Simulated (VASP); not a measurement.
Write the native input for VASP 6.6.1 that does the following.

```
Task                   : single point
Functional             : LDA
Potentials or basis    : VASP PAW LDA potentials, release 64 (Zr_sv, O)
Cutoff                 : 600 eV
k mesh                 : 8 × 8 × 8
Occupations            : gaussian, width 0.02 eV
Spin                   : no spin polarisation
Dipole correction      : no
Further INCAR settings : ALGO = Normal; EDIFF = 1e-06; NBANDS = 33
```

The structure of ZrO2 lies in POSCAR:

```
ZrO2
1.0
   -1.9714066431      1.9714066431      5.2040446539
    1.9714066431     -1.9714066431      5.2040446539
    1.9714066431      1.9714066431     -5.2040446539
Zr O
2 4
Direct
    0.0000000000      0.0000000000      0.0000000000
    0.7500000000      0.2500000000      0.5000000000
    0.7970961667      0.7970961667      0.0000000000
    0.2029038333      0.2029038333      0.0000000000
    0.9529038333      0.4529038333      0.5000000000
    0.5470961667      0.0470961667      0.5000000000
```

These files were run (other wordings do the same):

INCAR

```
PREC     = Accurate       # precision mode
ENCUT    = 600            # plane-wave cutoff, eV
EDIFF    = 1E-6           # SCF threshold, eV
ISMEAR   = 0              # smearing method
SIGMA    = 0.02           # smearing width, eV
LREAL    = False          # projectors in reciprocal space
LASPH    = True           # aspherical terms in the spheres
NELM     = 120            # most SCF steps
ALGO     = Normal         # electronic algorithm
ISIF     = 2              # what is computed and relaxed
LWAVE    = False          # write WAVECAR
LCHARG   = False          # write CHGCAR
GGA      = CA             # functional
NBANDS   = 33             # bands
GGA_COMPAT= False
```

KPOINTS

```
regular mesh
0
Gamma
  8 8 8
```

Potentials or basis: VASP PAW LDA potentials, release 64 (Zr_sv, O).

The run is started by

```console
$ cat potpaw_LDA.64/Zr_sv/POTCAR potpaw_LDA.64/O/POTCAR > POTCAR
$ mpirun -np 1 vasp_std > vasp.out
```

It gave:

- Pressure: 6.7 GPa
- Largest force: 0.014 eV/Å
- Band gap on the k mesh: 3.91 eV (least direct gap 4.12 eV)

Caveat: the cell stands under pressure.

Run time: 8.3 min on 1 thread of Intel Xeon 8259CL, on a shared host, peak memory 0.35 GiB.
